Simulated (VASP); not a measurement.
Input of a VASP 6.6.1 run:

The input INCAR:

```
SYSTEM = WS2
ALGO     = Normal         ! electronic algorithm
DIPOL    = 0.5 0.5 0.285
EDIFF    = 1E-6           ! SCF threshold, eV
ENCUT    = 400            ! plane-wave cutoff, eV
GGA      = PS             ! functional
GGA_COMPAT= .False.      
IDIPOL   = 3            
ISIF     = 2              ! what is computed and relaxed
ISMEAR   = 0              ! smearing method
LASPH    = .True.         ! aspherical terms in the spheres
LCHARG   = .False.        ! write CHGCAR
LDIPOL   = .True.       
LREAL    = .False.        ! projectors in reciprocal space
LWAVE    = .False.        ! write WAVECAR
NBANDS   = 20             ! bands
NELM     = 120            ! most SCF steps
NELMDL   = -8           
PREC     = Accurate       ! precision mode
SIGMA    = 0.03           ! smearing width, eV
```

File KPOINTS:

```
k-points
0
Gamma
  12 12 1
  0 0 0
```

POSCAR

```
WS2
1.0
    3.1458461470      0.0000000000      0.0000000000
   -1.5729230735      2.7243826797      0.0000000000
    0.0000000000      0.0000000000     30.0800000023
S W
2 1
Direct
    0.6666666667      0.3333333333      0.2328140683
    0.6666666667      0.3333333333      0.3369997615
    0.3333333333      0.6666666667      0.2849069149
```

Potentials or basis: VASP PAW PBE potentials, release 64 (S, W_sv).

Command:

```bash
$ cat potpaw_PBE.64/S/POTCAR potpaw_PBE.64/W_sv/POTCAR > POTCAR
$ mpirun -np 1 vasp_std > vasp.out
```

Q: Estimate the largest force.

A: 0.019 eV/Å.

Q: What does it give for the band gap on the k mesh?

A: 1.94 eV.

Forces in eV/Å, atoms in the order of the input:
```
S    0.000  0.000 -0.019
S    0.000  0.000  0.019
W    0.000  0.000  0.000
```

Caveat: the PAW data sets were made with another functional, which shifts forces and pressure a little; spin-orbit coupling is left out, which moves the levels of the heavy elements.

The PBEsol single point behind this (3 atoms in its input) needed 2.5 min of wall time on one MPI rank of Intel Xeon 8481C. The host was shared with other jobs, which can slow a run.
